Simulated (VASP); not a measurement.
# SiC (F-43m) in VASP: vibrations by perturbation theory with LDA

Aim: the vibrations by perturbation theory of SiC with LDA.

Program: VASP 6.6.1. These are calculated values, not measurements. Logs are shortened: lines on timing, memory, paths and dates and some standing lists are left out, and cuts for length are marked.

### Step 1. The cell of the first run

Symmetry: F-43m, No. 216, cubic system. The conventional cell has a = 4.329 Å, b = 4.329 Å, c = 4.329 Å, α = 90.00°, β = 90.00°, γ = 90.00°. Si (site symmetry -43m) has 4 C at 1.87 Å within 2.5 Å. C (site symmetry -43m) has 4 Si at 1.87 Å within 2.5 Å.

### Step 2. Vibrations by perturbation theory, LDA

The input, INCAR:

```
SYSTEM = SiC
  PREC = Accurate
  ENCUT = 520
  EDIFF = 1E-8
  ISMEAR = 0
  SIGMA = 0.01
  LREAL = .False.
  LASPH = .True.
  NELM = 60
  ALGO = Normal
  ISIF = 2
  LWAVE = .False.
  LCHARG = .False.
  GGA = CA
  IBRION = 8
  NSW = 1
  LEPSILON = .True.
```

The input, KPOINTS:

```
regular mesh
0
Gamma
  10 10 10
  0 0 0
```

The input, POSCAR:

```
SiC
1.0
    0.0000000000      2.1645570201      2.1645570201
    2.1645570201      0.0000000000      2.1645570201
    2.1645570201      2.1645570201      0.0000000000
Si C
1 1
Direct
    0.7500000000      0.7500000000      0.7500000000
    0.0000000000      0.0000000000      0.0000000000
```

Potentials or basis: VASP PAW LDA potentials, release 64 (Si, C).

Run with:

```
cat potpaw_LDA.64/Si/POTCAR potpaw_LDA.64/C/POTCAR > POTCAR
mpirun -np 1 vasp_std > vasp.out
```

OUTCAR:

```text
SYSTEM = SiC
   PREC = Accurate
   ENCUT = 520
   EDIFF = 1E-8
   ISMEAR = 0
   LREAL = .False.
   LASPH = .True.
   NELM = 60
   ISIF = 2
   GGA = CA
   IBRION = 8
   NSW = 1
   LEPSILON = .True.

 ion  position               nearest neighbor table
   1  0.750  0.750  0.750-   2 1.87   2 1.87   2 1.87   2 1.87
   2  0.000  0.000  0.000-   1 1.87   1 1.87   1 1.87   1 1.87

  LATTYP: Found a face centered cubic cell.
 ALAT       =     4.3291140402

  Lattice vectors:

 A1 = (   0.0000000000,   2.1645570201,   2.1645570201)
 A2 = (   2.1645570201,   0.0000000000,   2.1645570201)
 A3 = (   2.1645570201,   2.1645570201,   0.0000000000)

Analysis of symmetry for initial positions (statically):
=====================================================================
 Subroutine PRICEL returns:
 Original cell was already a primitive cell.

 Routine SETGRP: Setting up the symmetry group for a
 face centered cubic supercell.

 Subroutine GETGRP returns: Found 24 space group operations
 (whereof 24 operations were pure point group operations)
 out of a pool of 48 trial point group operations.

The static configuration has the point symmetry T_d .

Analysis of symmetry for dynamics (positions and initial velocities):
=====================================================================
 Subroutine PRICEL returns:
 Original cell was already a primitive cell.

 Routine SETGRP: Setting up the symmetry group for a
 face centered cubic supercell.

 Subroutine GETGRP returns: Found 24 space group operations
 (whereof 24 operations were pure point group operations)
 out of a pool of 48 trial point group operations.

The dynamic configuration has the point symmetry T_d .

 Subroutine INISYM returns: Found 24 space group operations
 (whereof 24 operations are pure point group operations),
 and found     1 'primitive' translations

[... 496 lines left out ...]
     0.00000 -8.69297  0.00354

 MACROSCOPIC STATIC DIELECTRIC TENSOR (including local field effects in DFT)
 ------------------------------------------------------
           6.971099    -0.000000    -0.000000
           0.000000     6.971099     0.000000
          -0.000000    -0.000000     6.971099
 ------------------------------------------------------

 PIEZOELECTRIC TENSOR (including local field effects)  for field in x, y, z        (e  Angst)
          XX          YY          ZZ          XY          YZ          ZX
  --------------------------------------------------------------------------------
  x     0.00000     0.00000     0.00000     0.00000    -1.24825     0.00000
  y     0.00000    -0.00000    -0.00000     0.00000     0.00000    -1.24825
  z    -0.00000     0.00000     0.00000    -1.24825     0.00000     0.00000

 PIEZOELECTRIC TENSOR (including local field effects)  for field in x, y, z        (C/m^2)
          XX          YY          ZZ          XY          YZ          ZX
  --------------------------------------------------------------------------------
  x     0.00000     0.00000     0.00000     0.00000    -0.98599     0.00000
  y     0.00000    -0.00000    -0.00000     0.00000     0.00000    -0.98599
  z    -0.00000     0.00000     0.00000    -0.98599     0.00000     0.00000

 BORN EFFECTIVE CHARGES (including local field effects) (in |e|, cummulative output)
 ---------------------------------------------------------------------------------
 ion    1
    1     2.71540     0.00000    -0.00000
    2    -0.00000     2.71540    -0.00000
    3    -0.00000     0.00000     2.71540
 ion    2
    1    -2.71540     0.00000     0.00000
    2     0.00000    -2.71540     0.00000
    3     0.00000    -0.00000    -2.71540

 INTERNAL STRAIN TENSOR FOR ION    2 for displacements in x,y,z  (eV/Angst):
          X           Y           Z          XY          YZ          ZX
  --------------------------------------------------------------------------------
  x     0.00000     0.00000     0.00000     0.00000    -8.69297     0.00000
  y     0.00000     0.00000     0.00000     0.00000     0.00000    -8.69297
  z     0.00000     0.00000     0.00000    -8.69297     0.00000     0.00000

 SECOND DERIVATIVES (NOT SYMMETRIZED)
 ------------------------------------
               1X          1Y          1Z          2X          2Y          2Z
  1X   -19.685589    0.000000    0.000000   19.685589    0.000000    0.000000
  1Y     0.000000  -19.685589    0.000000    0.000000   19.685589    0.000000
  1Z     0.000000    0.000000  -19.685589    0.000000    0.000000   19.685589
  2X    19.685900    0.000000    0.000000  -19.685900    0.000000    0.000000
  2Y     0.000000   19.685900    0.000000    0.000000  -19.685900    0.000000
  2Z     0.000000    0.000000   19.685900    0.000000    0.000000  -19.685900

 Eigenvectors and eigenvalues of the dynamical matrix
 ----------------------------------------------------

   1 f  =   23.913936 THz   150.255690 2PiTHz  797.683036 cm-1    98.900047 meV
             X         Y         Z           dx          dy          dz
      3.246836  3.246836  3.246836    -0.547314    0.000000    0.000000
      0.000000  0.000000  0.000000     0.836927    0.000000    0.000000
[... 21 lines left out ...]
   6 f/i=    0.000086 THz     0.000543 2PiTHz    0.002882 cm-1     0.000357 meV
             X         Y         Z           dx          dy          dz
      3.246836  3.246836  3.246836     0.000000    0.000000    0.836927
      0.000000  0.000000  0.000000     0.000000    0.000000    0.547314

--------------------------------------------------------------------------------------------------------

 MACROSCOPIC STATIC DIELECTRIC TENSOR IONIC CONTRIBUTION
 ------------------------------------------------------
           3.341535    -0.000000    -0.000000
          -0.000000     3.341535     0.000000
          -0.000000     0.000000     3.341535
 ------------------------------------------------------

 ELASTIC MODULI CONTR FROM IONIC RELAXATION (kBar)
 Direction    XX          YY          ZZ          XY          YZ          ZX
 --------------------------------------------------------------------------------
 XX          -0.0000      0.0000      0.0000      0.0000      0.0000      0.0000
 YY           0.0000     -0.0000      0.0000      0.0000      0.0000      0.0000
 ZZ           0.0000      0.0000     -0.0000      0.0000      0.0000      0.0000
 XY           0.0000      0.0000      0.0000   -277.7213      0.0000      0.0000
 YZ           0.0000      0.0000      0.0000      0.0000   -277.7213      0.0000
 ZX           0.0000      0.0000      0.0000      0.0000      0.0000   -277.7213
 --------------------------------------------------------------------------------

 PIEZOELECTRIC TENSOR IONIC CONTR  for field in x, y, z        (C/m^2)
          XX          YY          ZZ          XY          YZ          ZX
  --------------------------------------------------------------------------------
  x    -0.00000     0.00000     0.00000    -0.00000     0.90646     0.00000
  y     0.00000    -0.00000     0.00000    -0.00000    -0.00000     0.90646
  z     0.00000    -0.00000    -0.00000     0.90646    -0.00000     0.00000
```

OSZICAR:

```text
N       E                     dE             d eps       ncg     rms          rms(c)
DAV:   1     0.295808471050E+01    0.29581E+01   -0.42115E+03   752   0.900E+02
DAV:   2    -0.183910515935E+02   -0.21349E+02   -0.20534E+02  1152   0.105E+02
DAV:   3    -0.187371903144E+02   -0.34614E+00   -0.34614E+00   824   0.165E+01
[... 147 lines left out ...]
RMM:   6    -0.124567003196E+00   -0.17439E-04   -0.42147E-07  4599   0.431E-03    0.888E-04
RMM:   7    -0.124561696918E+00    0.53063E-05    0.81315E-09  4721   0.833E-04    0.151E-04
RMM:   8    -0.124562936106E+00   -0.12392E-05   -0.11493E-08  4669   0.226E-04    0.346E-05
RMM:   9    -0.124562846598E+00    0.89509E-07   -0.10691E-08  4980   0.432E-05    0.689E-06
RMM:  10    -0.124562893904E+00   -0.47307E-07   -0.54202E-09  4910   0.106E-05    0.221E-06
RMM:  11    -0.124562890846E+00    0.30587E-08   -0.38726E-09  4334   0.287E-06    0.358E-07
 Linear response finished
```

stdout:

```text
POSCAR found type information on POSCAR SiC
 POSCAR found :  2 types and       2 ions
 scaLAPACK will be used
 LDA part: xc-table for (Slater(with rela. corr.)+CA(PZ))
 , standard interpolation
 POSCAR, INCAR and KPOINTS ok, starting setup
 FFT: planning ... GRIDC
 FFT: planning ... GRID_SOFT
 FFT: planning ... GRID
[... 24 lines left out ...]
 Linear response to external field, progress :
  Direction:   3
 dielectric tensor                  component  3 :     1.075     1.524     6.971
 Linear response DOF=           2
 Linear response progress:
 first order change of Fermi-energy  -0.12043E-04
 force on displaced ion       1 direction 1 : -19.686  -0.000  -0.000
 Born effective charge ion    1 direction 1 :   2.712   0.000   0.000
 Linear response progress:
 first order change of Fermi-energy   0.31675E-03
 force on displaced ion       2 direction 1 : -19.686   0.000   0.000
 Born effective charge ion    2 direction 1 :  -2.720   0.000   0.000
 Born effective charges drift removed
 Linear response finished
```

It took 2.4 min on 1 thread of Intel Xeon 8259CL, shared host; peak memory 0.19 GiB.

Results:

```
Electronic dielectric tensor (diagonal)                 : 6.97
Born charges (mean of the diagonal)                     : Si +2.72; C -2.72 e
Highest phonon frequency at Γ, LO-TO splitting left out : 798 cm⁻¹
```

Phonon frequencies in cm⁻¹ (negative: imaginary):
```csv
q point,frequencies
"(0.000, 0.000, 0.000)",0 0 0 798 798 798
```

Electronic dielectric tensor:
```
6.97 0.00 0.00
0.00 6.97 0.00
0.00 0.00 6.97
```

Born effective charge tensors (e):
atom 1, Si
```
2.72 0.00 0.00
0.00 2.72 0.00
0.00 0.00 2.72
```
atom 2, C
```
-2.72  0.00  0.00
 0.00 -2.72  0.00
 0.00  0.00 -2.72
```
